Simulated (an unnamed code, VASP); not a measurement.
## One calculation of AlN, two programs

The input INCAR:

```
SYSTEM = AlN
PREC = Accurate
ENCUT = 520
EDIFF = 1E-6
ISMEAR = 0
SIGMA = 0.02
LREAL = .False.
LASPH = .True.
NELM = 120
ALGO = Normal
ISIF = 2
LWAVE = .False.
LCHARG = .True.
LDIPOL = .True.
IDIPOL = 3
DIPOL = 0.5 0.5 0.500
GGA = PE
IVDW = 12
LELF = .True.
LVHAR = .True.
LVACPOTAV = .True.
NBANDS = 11
GGA_COMPAT = .False.
NELMDL = -8
```

Contents of KPOINTS:

```
regular mesh
0
Gamma
  9 9 1
  0 0 0
```

Contents of POSCAR:

```
AlN
1.0
    3.0770000000      0.0000000000      0.0000000000
   -1.5385000000      2.6647601674      0.0000000000
    0.0000000000      0.0000000000     28.0000000000
Al N
1 1
Direct
    0.3333333333      0.6666666667      0.5051071429
    0.6666666667      0.3333333333      0.4948928571
```

Input for the unnamed code:

```yaml
crystal:
  lattice:
    - [3.077, 0.0, 0.0]
    - [-1.5385, 2.6647601674, 0.0]
    - [0.0, 0.0, 28.0]
  atoms:
    - { symbol: Al, position: [0.3333333333, 0.6666666667, 0.5051071429] }
    - { symbol: "N", position: [0.6666666667, 0.3333333333, 0.4948928571] }
  periodic: [true, true, false]
basis:
  ecutwfc: 420
kpoints:
  mp_grid: { grid: [9, 9, 1] }
hamiltonian:
  xc: pbe
  dispersion: d3bj
scf:
  occupations: { method: gaussian, width: 0.02 }
output:
  forces: true
  stress: true
  eigenvalues: true
```

Alike in both runs: task single point; functional PBE; dispersion D3(BJ); k mesh 9 × 9 × 1; occupations gaussian, width 0.02 eV; no spin polarisation.

```csv
,VASP,unnamed code
version,VASP 6.6.1,unnamed code
potentials or method,"VASP PAW PBE potentials, release 64 (Al, N)","scalar-relativistic, plane waves, PAW"
plane-wave cutoff (eV),520,420
valence electrons in the cell,8,8
```

```tsv
	VASP	unnamed code	unnamed code less VASP
gap on the k mesh at the Fermi level (eV)	2.40	2.41	+0.003
least direct gap on the mesh (eV)	2.86	2.86	+0.003
rms of the force components (eV/Å)	0.908	0.900	-0.0084
```

Atom by atom the forces differ by 0.008 eV/Å (rms over components).

Time and hardware:

|  | unnamed code | VASP |
| --- | --- | --- |
| wall time | 3.2 s | not given |
| run on | 1 thread | 1 core |
| processor | Arm Neoverse V1 | Intel Xeon 8259CL |
| launch command | `dft run input.yaml --threads 1 --pin off --max-ram 3072MiB --backend cpu --events-out ev --progress --plain --runs-dir out` | `mpirun -np 1 vasp_std > vasp.out` |

Each run was timed once on a shared host, so it is rough. A time includes anything else that the run computed. The unnamed code was a development build. These times show the scale of the cost.
